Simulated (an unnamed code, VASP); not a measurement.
# Two plane-wave programs on InO3

```
CELL_PARAMETERS angstrom
3.48020 0.00000 0.00000
0.00000 3.48020 0.00000
0.00000 0.00000 3.48020
ATOMIC_POSITIONS crystal
In 0.00000 0.00000 0.00000
O 0.00000 0.50000 0.50000
O 0.50000 0.00000 0.50000
O 0.50000 0.50000 0.00000
```

Alike in both runs: functional PBE; k mesh 14 × 14 × 14; occupations gaussian, width 0.1 eV; collinear spin.

The unnamed code relaxed the structure, and its values are those at the end. VASP's run is a single point on that final structure, the one shown.

|  | VASP | unnamed code |
| --- | --- | --- |
| version | VASP 6.6.1 | unnamed code |
| potentials or method | VASP PAW PBE potentials, release 64 (In_d, O) | scalar-relativistic, plane waves, PAW |
| plane-wave cutoff (eV) | 520 | 420 |
| valence electrons in the cell | 31 | 31 |

```tsv
	VASP	unnamed code	unnamed code less VASP
gap on the k mesh at the Fermi level (eV)	none	none	-
pressure (GPa)	0.0	0.0	-0.05
net moment per atom (μB)	0.75	0.75	0.000
size of the moment on the site where the two differ most (μB)	0.90	1.02	+0.122
```

Site moments also hang on the region over which each program counts them. A gap of «none» marks a metal or a gap that the smearing closes.

Cost of the runs:

|  | unnamed code | VASP |
| --- | --- | --- |
| wall time | 36 s | not given |
| run on | 1 thread | 1 core |
| processor | Intel Xeon Platinum 8259CL (Skylake/Cascade Lake) | Intel Xeon 8259CL |
| launch command | `dft run input.yaml --threads 1 --pin off --max-ram 2560MiB --backend cpu --events-out ev --progress --plain --runs-dir out` | `mpirun -np 1 vasp_std > vasp.out` |

Each time is that of a single run on a shared host, so it is rough. The unnamed code's time covers its whole relaxation, of 2 steps. The unnamed code was a development build.
